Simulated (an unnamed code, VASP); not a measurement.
**Ni2Sb2Pd in VASP and in the unnamed code**

```
Pd Sb Ni
1.0
     0.00000    4.19235    0.00000
     4.19235    0.00000    0.00000
     2.09617    2.09617   -5.12460
Pd Sb Ni
1 2 2
Direct
  0.00000 0.00000 0.00000
  0.38280 0.38280 0.23440
  0.61720 0.61720 0.76560
  0.75000 0.25000 0.50000
  0.25000 0.75000 0.50000
```

Alike in both runs: task single point; functional PBE; k mesh 5 × 5 × 5; occupations gaussian, width 0.0666 eV; no spin polarisation; Hubbard terms Pd d U = 1.0 eV.

|  | VASP | unnamed code |
| --- | --- | --- |
| version | VASP 6.6.1 | unnamed code |
| potentials or method | VASP PAW PBE potentials, release 64 (Pd_sv_GW, Sb_d_GW, Ni_sv_GW) | PAW plane waves |
| plane-wave cutoff (eV) | 690 | 420 |
| valence electrons in the cell | 84 | 84 |

```csv
,VASP,unnamed code,unnamed code less VASP
gap on the k mesh at the Fermi level (eV),none,none,-
pressure (GPa),6.1,6.3,+0.21
"traceless stress, the component that is largest in VASP (GPa)",15.70,15.63,-0.074
rms of the force components (eV/Å),1.701,1.699,-0.0021
```

The programs project onto different local orbitals, so the same U acts differently, and such runs can settle in different states. Atom by atom the forces differ by 0.002 eV/Å (rms over components). A gap of «none» marks a metal or a gap that the smearing closes. The unnamed code's warnings: filled band counts differ across k points.

Neither program's run includes spin-orbit coupling.

Time and hardware:

|  | VASP | unnamed code |
| --- | --- | --- |
| wall time | not given | 5.7 s |
| run on | 1 core | 1 thread |
| processor | AMD EPYC 7R13 (Zen 3) | Intel Xeon 6975P-C (Granite Rapids) |
| launch command | `mpirun -np 1 vasp_std > vasp.out` | `dft run input.yaml --threads 1 --pin off --max-ram 2560MiB --backend cpu --events-out ev --progress --plain --runs-dir out` |

Each time is that of a single run on a shared host, so it is rough. A run may also have computed things that aren't shown. The unnamed code was a development build.
